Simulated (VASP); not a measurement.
Wanted: the native input for a VASP 6.6.1 run.

```
Task                   : single point
Functional             : LDA
Potentials or basis    : VASP PAW LDA potentials, release 64 (Sn_d, Ir)
Cutoff                 : 520 eV
k mesh                 : 10 × 10 × 10
Occupations            : fermi-dirac, width 0.03 eV
Spin                   : no spin polarisation
Dipole correction      : no
Further INCAR settings : ALGO = Normal; EDIFF = 1e-06; NBANDS = 26
```

The structure of Sn2Ir lies in POSCAR:

```
Sn2Ir
1.0
   -0.0316900000      3.1531550000      3.1531550000
    3.1531550000     -0.0316900000      3.1531550000
    3.1531550000      3.1531550000     -0.0316900000
Sn Ir
2 1
Direct
    0.2500000000      0.2500000000      0.2500000000
    0.7500000000      0.7500000000      0.7500000000
    0.0000000000      0.0000000000      0.0000000000
```

This cell differs from its parent crystal: equal xy, yz and zx shear strains of -1 %.

The input as run:

INCAR

```
PREC = Accurate
ENCUT = 520
EDIFF = 1E-6
ISMEAR = -1
SIGMA = 0.03
LREAL = F
LASPH = T
NELM = 80
ALGO = Normal
ISIF = 2
LWAVE = F
LCHARG = F
GGA = CA
NBANDS = 26
```

KPOINTS

```
Automatic mesh
0
Gamma
  10 10 10
```

Potentials or basis: VASP PAW LDA potentials, release 64 (Sn_d, Ir).

Launch:

```console
$ cat potpaw_LDA.64/Sn_d/POTCAR potpaw_LDA.64/Ir/POTCAR > POTCAR
$ mpirun -np 1 vasp_std > vasp.out
```

It gave:

```
Pressure               : -1.8 GPa
Largest force          : 0.130 eV/Å
Band gap on the k mesh : zero (an odd number of electrons rules out a gap without spin polarisation)
```

Caveat: the cell differs from its parent crystal (equal xy, yz and zx shear strains of -1 %); spin-orbit coupling is left out, which moves the levels of the heavy elements.

Wall time 2.5 min on 1 thread of Intel Xeon 8481C, on a shared host, peak memory 0.3 GiB.
